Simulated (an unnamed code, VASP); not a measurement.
Two plane-wave programs on MgO

```
Mg O
1.0
     3.12400    0.00000    0.00000
    -1.56200    2.70546    0.00000
     0.00000    0.00000   28.00000
Mg O
1 1
Direct
  0.33333 0.66667 0.51786
  0.66667 0.33333 0.48214
```

Alike in both runs: task single point; functional LDA; k mesh 9 × 9 × 1; occupations gaussian, width 0.02 eV; no spin polarisation.

```csv
,VASP,unnamed code
version,VASP 6.6.1,unnamed code
potentials or method,"VASP PAW LDA potentials, release 64 (Mg, O), cutoff 520 eV","scalar-relativistic, plane waves, PAW"
valence electrons in the cell,8,16
```

VASP gave:

* gap on the k mesh at the Fermi level (eV): none
* rms of the force components (eV/Å): 2.710

Problem. What did the unnamed code give for the same quantities?

Solution. gap on the k mesh at the Fermi level (eV): none; rms of the force components (eV/Å): 2.699.

LDA's correlation is that of Perdew and Zunger in VASP and of Perdew and Wang (1992) in the unnamed code. Atom by atom the forces differ by 0.011 eV/Å (rms over components). A gap of «none» marks a metal or a gap that the smearing closes. VASP's potentials hold 8 valence electrons a cell and the unnamed code's 16, so a difference there can come from the potentials and not from the codes.

How long it took:

- unnamed code: 0.67 s of wall time on 4 threads of an Intel Xeon 6975P-C (Granite Rapids), started by `dft run input.yaml --threads 4 --pin off --max-ram 12288MiB --backend cpu --events-out ev --progress --plain --runs-dir out`.

Each run was timed once on a host shared with other jobs, which can slow it. A time includes anything else that the run computed. The unnamed code was a development build.
